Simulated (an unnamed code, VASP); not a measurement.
# Two plane-wave programs on Cu

INCAR

```
ALGO     = Normal         # electronic algorithm
EDIFF    = 1E-7           # SCF threshold, eV
ENCUT    = 520            # plane-wave cutoff, eV
GGA      = CA             # functional
ISIF     = 2              # what is computed and relaxed
ISMEAR   = 0              # smearing method
LASPH    = True           # aspherical terms in the spheres
LCHARG   = False          # write CHGCAR
LREAL    = False          # projectors in reciprocal space
LWAVE    = False          # write WAVECAR
NBANDS   = 12             # bands
NELM     = 100            # most SCF steps
PREC     = Accurate       # precision mode
SIGMA    = 0.15           # smearing width, eV
```

KPOINTS

```
k-points
0
Gamma
  24 24 24
```

The input POSCAR:

```
Cu
1.0
   -1.3882596654      1.3882596654      1.3043095435
    1.3882596654     -1.3882596654      1.3043095435
    1.3882596654      1.3882596654     -1.3043095435
Cu
1
Direct
    0.0000000000      0.0000000000      0.0000000000
```

Input for the unnamed code:

```yaml
crystal:
  lattice:
    - [-1.3882596654, 1.3882596654, 1.3043095435]
    - [1.3882596654, -1.3882596654, 1.3043095435]
    - [1.3882596654, 1.3882596654, -1.3043095435]
  atoms:
    - { symbol: Cu, position: [0.0, 0.0, 0.0] }
basis:
  ecutwfc: 520.0
kpoints:
  mp_grid: { grid: [24, 24, 24] }
hamiltonian:
  xc: lda
  pseudopotentials: { kind: paw, paw: { folder: soft_1 } }
scf:
  occupations: { method: gaussian, width: 0.15 }
output:
  forces: true
  stress: true
  eigenvalues: true
```

Alike in both runs: task single point; functional LDA; k mesh 24 × 24 × 24; occupations gaussian, width 0.15 eV; no spin polarisation.

|  | VASP | unnamed code |
| --- | --- | --- |
| version | VASP 6.6.1 | unnamed code |
| potentials or method | VASP PAW LDA potentials, release 64 (Cu) | scalar-relativistic, plane waves, PAW |
| plane-wave cutoff (eV) | 520 | 520 |
| valence electrons in the cell | 11 | 19 |

The unnamed code gave:

| Item | Value |
| --- | --- |
| gap on the k mesh at the Fermi level (eV) | none |
| pressure (GPa) | 19.1 |
| traceless stress, the component that is largest in VASP (GPa) | 0.43 |

Q: What did VASP give for the same quantities?

A: gap on the k mesh at the Fermi level (eV): none; pressure (GPa): 20.1; traceless stress, the component that is largest in VASP (GPa): 0.46.

The unnamed code warns that its potentials were made for another functional, while VASP's fit it. LDA's correlation is that of Perdew and Zunger in VASP and of Perdew and Wang (1992) in the unnamed code. A gap of «none» marks a metal or a gap that the smearing closes. VASP's potentials hold 11 valence electrons a cell and the unnamed code's 19, so a difference there can come from the potentials and not from the codes.

Time and hardware:

- unnamed code: 4 s of wall time on 1 thread of an AMD EPYC 9R45 (Zen 5), started by `dft run input.yaml --threads 1 --pin off --max-ram 2048MiB --backend cpu --events-out ev --progress --plain --runs-dir out`.

Each time is that of a single run on a shared host, so it is rough. A time includes anything else that the run computed. The unnamed code was a development build. These times show the scale of the cost.
